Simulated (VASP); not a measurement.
Here is a VASP 6.6.1 calculation.

File INCAR:

```
  ALGO = Normal
  EDIFF = 1E-6
  ENCUT = 500
  GGA = PE
  GGA_COMPAT = False
  ISIF = 2
  ISMEAR = 0
  LASPH = True
  LCHARG = True
  LELF = True
  LREAL = False
  LVHAR = True
  LWAVE = False
  NBANDS = 20
  NELM = 120
  PREC = Accurate
  SIGMA = 0.1
```

File KPOINTS:

```
k-points
0
Gamma
  6 6 4
```

POSCAR

```
As3Pt
1.0
    4.4626079266      0.0000000000      0.0000000000
   -2.2313039633      3.8647318316      0.0000000000
    0.0000000000      0.0000000000      4.7098195769
As Pt
3 1
Direct
    0.0000000000      0.0000000000      0.5000000000
    0.3333333333      0.6666666667      0.0000000000
    0.6666666667      0.3333333333      0.0000000000
    0.0000000000      0.0000000000      0.0000000000
```

Potentials or basis: VASP PAW PBE potentials, release 64 (As, Pt).

Launch:

```bash
$ cat potpaw_PBE.64/As/POTCAR potpaw_PBE.64/Pt/POTCAR > POTCAR
$ mpirun -np 1 vasp_std > vasp.out
```

(1) What does it give for the pressure?

(2) Predict the band gap on the k mesh.

## Answers

(1) 20.3 GPa.

(2) zero (an odd number of electrons rules out a gap without spin polarisation).

Caveat: the cell stands under pressure; spin-orbit coupling is left out, which moves the levels of the heavy elements; an odd number of electrons without spin polarisation forces a metal; a magnetic or distorted state may lie lower.

Cost: the PBE single point behind this (4 atoms in its input) took 24 s of wall time on one MPI rank of Intel Xeon (Emerald Rapids). The host was shared with other jobs, which can slow a run.
